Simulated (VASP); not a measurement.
# Pb (Fm-3m) in VASP: notebook

Runs on Pb. Level: PBEsol. Tasks: single point.

Program: VASP 6.6.1. These are calculated values, not measurements. Logs are shortened: lines on timing, memory, paths and dates and some standing lists are left out, and cuts for length are marked.

### Step 1. The cell of the first run

The structure is cubic, space group Fm-3m (No. 225). The conventional cell has a = 4.657 Å, b = 4.657 Å, c = 4.657 Å, α = 90.00°, β = 90.00°, γ = 90.00°. Pb (site symmetry m-3m) has 12 Pb at 3.29 Å within 4.3 Å.

### Step 2. Single point, PBEsol

The input, INCAR:

```
SYSTEM = Pb
ALGO     = Normal         ! electronic algorithm
EDIFF    = 1E-6           ! SCF threshold, eV
ENCUT    = 500            ! plane-wave cutoff, eV
GGA      = PS             ! functional
GGA_COMPAT= .FALSE.      
ISIF     = 2              ! what is computed and relaxed
ISMEAR   = 0              ! smearing method
LASPH    = .TRUE.         ! aspherical terms in the spheres
LCHARG   = .FALSE.        ! write CHGCAR
LREAL    = .FALSE.        ! projectors in reciprocal space
LWAVE    = .FALSE.        ! write WAVECAR
NBANDS   = 13             ! bands
NELM     = 120            ! most SCF steps
PREC     = Accurate       ! precision mode
SIGMA    = 0.1            ! smearing width, eV
```

The input, KPOINTS:

```
k-points
0
G
  20 20 20
  0 0 0
```

The input, POSCAR:

```
Pb
1.0
    0.0000000000      2.3285813669      2.3285813669
    2.3285813669      0.0000000000      2.3285813669
    2.3285813669      2.3285813669      0.0000000000
Pb
1
Direct
    0.0000000000      0.0000000000      0.0000000000
```

Potentials or basis: VASP PAW PBE potentials, release 64 (Pb_d).

Started as:

```sh
$ cat potpaw_PBE.64/Pb_d/POTCAR > POTCAR
$ mpirun -np 1 vasp_std > vasp.out
```

OUTCAR:

```text
SYSTEM = Pb
   EDIFF = 1E-6
   ENCUT = 500
   GGA = PS
   ISIF = 2
   ISMEAR = 0
   LASPH = .TRUE.
   LREAL = .FALSE.
   NELM = 120
   PREC = Accurate

 ion  position               nearest neighbor table
   1  0.000  0.000  0.000-

  LATTYP: Found a face centered cubic cell.
 ALAT       =     4.6571627338

  Lattice vectors:

 A1 = (   0.0000000000,   2.3285813669,   2.3285813669)
 A2 = (   2.3285813669,   0.0000000000,   2.3285813669)
 A3 = (   2.3285813669,   2.3285813669,   0.0000000000)

Analysis of symmetry for initial positions (statically):
=====================================================================
 Subroutine PRICEL returns:
 Original cell was already a primitive cell.

 Routine SETGRP: Setting up the symmetry group for a
 face centered cubic supercell.

 Subroutine GETGRP returns: Found 48 space group operations
 (whereof 48 operations were pure point group operations)
 out of a pool of 48 trial point group operations.

The static configuration has the point symmetry O_h .

Analysis of symmetry for dynamics (positions and initial velocities):
=====================================================================
 Subroutine PRICEL returns:
 Original cell was already a primitive cell.

 Routine SETGRP: Setting up the symmetry group for a
 face centered cubic supercell.

 Subroutine GETGRP returns: Found 48 space group operations
 (whereof 48 operations were pure point group operations)
 out of a pool of 48 trial point group operations.

The dynamic configuration has the point symmetry O_h .

 Subroutine INISYM returns: Found 48 space group operations
 (whereof 48 operations are pure point group operations),
 and found     1 'primitive' translations

----------------------------------------------------------------------------------------

                                     Primitive cell

  volume of cell :      25.2525

  direct lattice vectors                    reciprocal lattice vectors
     0.000000000  2.328581367  2.328581367    -0.214723010  0.214723010  0.214723010
     2.328581367  0.000000000  2.328581367     0.214723010 -0.214723010  0.214723010
     2.328581367  2.328581367  0.000000000     0.214723010  0.214723010 -0.214723010

  length of vectors
     3.293111350  3.293111350  3.293111350     0.371911163  0.371911163  0.371911163

  position of ions in fractional coordinates (direct lattice)
     0.000000000  0.000000000  0.000000000

  ion indices of the primitive-cell ions
   primitive index   ion index
                 1           1

----------------------------------------------------------------------------------------

 KPOINTS: k-points

Automatic generation of k-mesh.
 Grid dimensions read from file:
 generate k-points for:   20   20   20

 Generating k-lattice:

  Cartesian coordinates                     Fractional coordinates (reciprocal lattice)
    -0.010736150  0.010736150  0.010736150     0.050000000  0.000000000  0.000000000
     0.010736150 -0.010736150  0.010736150     0.000000000  0.050000000  0.000000000
     0.010736150  0.010736150 -0.010736150     0.000000000  0.000000000  0.050000000

  Length of vectors
     0.018595558  0.018595558  0.018595558

  Shift w.r.t. Gamma in fractional coordinates (k-lattice)
     0.000000000  0.000000000  0.000000000

 Subroutine IBZKPT returns following result:
 ===========================================

 Found    256 irreducible k-points:

 Following reciprocal coordinates:
            Coordinates               Weight
  0.000000  0.000000  0.000000      1.000000
  0.050000  0.000000  0.000000      8.000000
  0.100000  0.000000  0.000000      8.000000
  0.150000  0.000000  0.000000      8.000000
  0.200000  0.000000  0.000000      8.000000
  0.250000  0.000000  0.000000      8.000000
[... 16 lines left out ...]
 -0.400000  0.050000  0.000000     24.000000
 -0.350000  0.050000  0.000000     24.000000
 [... further k-points ...]
   k-points           NKPTS =    256   k-points in BZ     NKDIM =    256   number of bands    NBANDS=     13
   number of dos      NEDOS =    301   number of ions     NIONS =      1
   total plane-waves  NPLWV =  13824
   dimension x,y,z NGX =    24 NGY =   24 NGZ =   24
   dimension x,y,z NGXF=    48 NGYF=   48 NGZF=   48
   ions per type =               1
   NGX,Y,Z   is equivalent  to a cutoff of  12.12, 12.12, 12.12 a.u.
   NGXF,Y,Z  is equivalent  to a cutoff of  24.23, 24.23, 24.23 a.u.
 SYSTEM =  Pb
   PREC   = accura    normal or accurate (medium, high low for compatibility)
   ISTART =      0    job   : 0-new  1-cont  2-samecut
   ICHARG =      2    charge: 1-file 2-atom 10-const
   ISPIN  =      1    spin polarized calculation?
   LNONCOLLINEAR =      F non collinear calculations
   LSORBIT =      F    spin-orbit coupling
   LASPH  =      T    aspherical Exc in radial PAW
   ENCUT  =  500.0 eV  36.75 Ry    6.06 a.u.   6.00  6.00  6.00*2*pi/ulx,y,z
   NELM   =    120;   NELMIN=  2; NELMDL= -5     # of ELM steps
   EDIFF  = 0.1E-05   stopping-criterion for ELM
   LREAL  =      F    real-space projection
   EDIFFG = 0.1E-04   stopping-criterion for IOM
   NSW    =      0    number of steps for IOM
   IBRION =     -1    ionic relax: 0-MD 1-quasi-New 2-CG
   NFREE  =      0    steps in history (QN), initial steepest desc. (CG)
   ISIF   =      2    stress and relaxation
   ISYM   =      2    0-nonsym 1-usesym 2-fastsym
   POTIM  = 0.5000    time-step for ionic-motion
   TEBEG  =    0.0;   TEEND  =   0.0 temperature during run
   PSTRESS=    0.0 pullay stress
   NELECT =      14.0000    total number of electrons
   NUPDOWN=      -1.0000    fix difference up-down
   EMIN   =  10.00;   EMAX   =-10.00  energy-range for DOS
   EFERMI =   0.00;   METHOD = LEGACY
   ISMEAR =     0;   SIGMA  =   0.10  broadening in eV -4-tet -1-fermi 0-gaus
   EFERMI_NEDOS =   21; number of points for ismear=-14 and -15
   IALGO  =     38    algorithm
   IMIX   =      4    mixing-type and parameters
     AMIX     =   0.40;   BMIX     =  1.00
     AMIX_MAG =   1.60;   BMIX_MAG =  1.00
  volume/ion in A,a.u.               =      25.25       170.41
  Fermi-wavevector in a.u.,A,eV,Ry     =   1.344878  2.541450 24.608800  1.808696
  Thomas-Fermi vector in A             =   2.472836
   LORBIT       =      0    0 simple, 1 ext, 2 COOP (PROOUT), +10 PAW based schemes
   GGA     = PS    functional components
   LHFCALC =     F    Hartree Fock is set to
   AEXX    =    0.0000 exact exchange contribution
   IVDW    =     0    specifies the selected vdW correction
   LEPSILON=     F    determine dielectric tensor
   LRPA    =     F    only Hartree local field effects (RPA)
 non-spin polarized calculation
 Gauss-broadening in eV      SIGMA  =   0.10
  energy-cutoff  :      500.00
  volume of cell :       25.25
 maximum number of plane-waves:       656
   NGX = 13   NGY = 13   NGZ = 13

 number of electron      13.9999996 magnetization

 Free energy of the ion-electron system (eV)
  ---------------------------------------------------
  ext. energy  EPLUGINS =         0.00000000
  ---------------------------------------------------
  free energy    TOTEN  =        -3.84327654 eV

  energy without entropy =       -3.84107999  energy(sigma->0) =       -3.84217827

 E-fermi :   9.4497     XC(G=0): -11.2527

 val. band max:        9.4436766288   @ k =  -0.2500   0.3000   0.1000
 cond. band min:       9.4503650757   @ k =  -0.3500   0.5000   0.1500
 fundamental gap:      0.0066884469
 Fermi energy:         9.4497264177

 k-point     1 :       0.0000    0.0000    0.0000
  band No.  band energies     occupation
      1      -7.8473      2.00000
      2      -7.8473      2.00000
      3      -7.8473      2.00000
      4      -7.6031      2.00000
      5      -7.6031      2.00000
      6      -3.8241      2.00000
      7      18.2536      0.00000
      8      18.2536      0.00000
      9      18.2536      0.00000
     10      19.1465      0.00000
     11      23.0030      0.00000
     12      23.2993      0.00000
     13      23.2993      0.00000

 k-point     2 :       0.0500    0.0000    0.0000
  band No.  band energies     occupation
      1      -7.8481      2.00000
      2      -7.8410      2.00000
      3      -7.8410      2.00000
      4      -7.6038      2.00000
      5      -7.6038      2.00000
      6      -3.7663      2.00000
      7      17.4843      0.00000
      8      18.1831      0.00000
      9      18.1831      0.00000
     10      19.0909      0.00000
     11      23.1558      0.00000
     12      23.4151      0.00000
     13      23.4151      0.00000

 k-point     3 :       0.1000    0.0000    0.0000
  band No.  band energies     occupation
      1      -7.8511      2.00000
      2      -7.8242      2.00000
      3      -7.8242      2.00000
      4      -7.6046      2.00000
      5      -7.6046      2.00000
      6      -3.5921      2.00000
      7      15.8535      0.00000
      8      17.9876      0.00000
      9      17.9876      0.00000
     10      19.0530      0.00000
     11      23.2449      0.00000
     12      23.7371      0.00000
     13      23.7371      0.00000
[... 305 lines left out ...]
 k-point    23 :      -0.4000    0.0500    0.0000
  band No.  band energies     occupation
      1      -7.9326      2.00000
      2      -7.8244      2.00000
      3      -7.8158      2.00000
      4      -7.4187      2.00000
      5      -7.4002      2.00000
      6       0.1804      2.00000
      7       5.3996      2.00000
      8      15.3027      0.00000
      9      16.2379      0.00000
     10      18.5969      0.00000
     11      20.9213      0.00000
     12      21.8353      0.00000
     13      22.6540      0.00000

 k-point    24 :      -0.3500    0.0500    0.0000
  band No.  band energies     occupation
      1      -7.9194      2.00000
      2      -7.8124      2.00000
      3      -7.8055      2.00000
      4      -7.4616      2.00000
      5      -7.4280      2.00000
      6      -0.6383      2.00000
      7       6.7254      2.00000
      8      15.3592      0.00000
      9      16.6032      0.00000
     10      18.7975      0.00000
     11      20.9395      0.00000
     12      21.8883      0.00000
     13      22.9987      0.00000

 [... further k-points ...]
[... 5 lines left out ...]
  --------------------------------------------------------------------------------------
  -------------------------------------------------------------------------------------
  Total        1.9560671      1.9560671      1.9560671     -0.0000000      0.0000000     -0.0000000
  in kB      124.1052325    124.1052325    124.1052325     -0.0000000      0.0000000     -0.0000000
  external PRESSURE =     124.1052325 kB  Pullay stress =       0.0000000 kB

 VOLUME and BASIS-vectors are now :
 -----------------------------------------------------------------------------
  energy-cutoff  :      500.00
  volume of cell :       25.25
      direct lattice vectors                 reciprocal lattice vectors
     0.000000000  2.328581367  2.328581367    -0.214723010  0.214723010  0.214723010
     2.328581367  0.000000000  2.328581367     0.214723010 -0.214723010  0.214723010
     2.328581367  2.328581367  0.000000000     0.214723010  0.214723010 -0.214723010

 POSITION                                       TOTAL-FORCE (eV/Angst)
 -----------------------------------------------------------------------------------
      0.00000      0.00000      0.00000         0.000000      0.000000      0.000000
 -----------------------------------------------------------------------------------
    total drift:                               -0.000000      0.000000      0.000000

  FREE ENERGIE OF THE ION-ELECTRON SYSTEM (eV)
  ---------------------------------------------------
  free  energy   TOTEN  =        -3.8432765405 eV

  energy  without entropy=       -3.8410799943  energy(sigma->0) =       -3.84217827
```

Run time: 71 s. Hardware: 1 thread of Intel Xeon 8259CL, shared host; peak memory 0.19 GiB.

What came out:

| Item | Value |
| --- | --- |
| Free energy | -3.8433 eV |
| Pressure | 12.4 GPa |
| Band gap on the k mesh | zero (bands 7 and 8 overlap by 10.95 eV) |

Caveat: the cell stands under pressure; the PAW data sets were made with another functional, which shifts forces and pressure a little; spin-orbit coupling is left out, which moves the levels of the heavy elements.

(Part 1 of 2 ends here.)

The gap in the log of VASP goes by the Fermi energy; the results here count the filled bands.